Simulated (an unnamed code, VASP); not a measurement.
# O in VASP and in the unnamed code

The input INCAR:

```
ALGO = Fast
EDIFF = 1E-7
ENCUT = 520
GGA = PS
ISIF = 2
ISMEAR = -1
LASPH = T
LCHARG = F
LREAL = F
LWAVE = F
NBANDS = 13
NELM = 100
PREC = Accurate
SIGMA = 0.05
```

File KPOINTS:

```
k-points
0
Gamma
  10 10 7
```

Contents of POSCAR:

```
O
1.0
    2.8514028533     -1.6624159400      0.0000000000
    2.8514028533      1.6624159400      0.0000000000
   -2.3944914034      0.0000000000      3.6470501824
O
2
Direct
    0.9759870000      0.9781390000      0.8392170000
    0.0063250000      0.0450590000      0.1663370000
```

input.yaml

```yaml
crystal:
  lattice:
    - [2.8514028533, -1.66241594, 0.0]
    - [2.8514028533, 1.66241594, 0.0]
    - [-2.3944914034, 0.0, 3.6470501824]
  atoms:
    - { symbol: O, position: [0.975987, 0.978139, 0.839217] }
    - { symbol: O, position: [0.006325, 0.045059, 0.166337] }
kpoints:
  mp_grid: { grid: [10, 10, 7] }
scf:
  occupations: { method: fermi_dirac, width: 0.05 }
hamiltonian:
  xc: pbesol
  pseudopotentials: { kind: all_electron, lapw: { basis_error: 0.001 } }
output:
  forces: true
  stress: true
  eigenvalues: true
  populations: true
```

Change from the starting cell: atoms moved at random, drawn with an rms of 0.05 Å.

Alike in both runs: task single point; functional PBEsol; k mesh 10 × 10 × 7; occupations fermi-dirac, width 0.05 eV; no spin polarisation.

```csv
,VASP,unnamed code
version,VASP 6.6.1,unnamed code
potentials or method,"VASP PAW PBE potentials, release 64 (O), cutoff 520 eV","all-electron LAPW, scalar-relativistic"
```

The unnamed code gave:

| Property | Result |
| --- | --- |
| gap on the k mesh at the Fermi level (eV) | none |
| pressure (GPa) | -11.4 |
| traceless stress, the component that is largest in VASP (GPa) | -14.99 |
| rms of the force components (eV/Å) | 2.666 |

Problem. Estimate VASP's values.

Solution. gap on the k mesh at the Fermi level (eV): none; pressure (GPa): -10.3; traceless stress, the component that is largest in VASP (GPa): -12.91; rms of the force components (eV/Å): 2.277.

VASP's potentials were made for PBE, not for PBEsol. Atom by atom the forces differ by 0.390 eV/Å (rms over components). A gap of «none» marks a metal or a gap that the smearing closes. The unnamed code ran all-electron here, and VASP with PAW potentials.

Noted on VASP's run: spin is off for a triplet molecule. Noted on the unnamed code's run: spin is off for a triplet molecule.

Cost of the runs:

|  | VASP | unnamed code |
| --- | --- | --- |
| wall time | not given | 53 s |
| run on | 1 core | 1 thread |
| processor | virtual AMD Turin | AMD EPYC 9R45 (Zen 5) |
| launch command | `mpirun -np 1 vasp_std > vasp.out` | `dft run input.yaml --threads 1 --pin off --max-ram 3072MiB --backend cpu --events-out ev --progress --plain --runs-dir out` |

Each run was timed once on a host shared with other jobs, which can slow it. A time includes anything else that the run computed. The unnamed code was a development build.
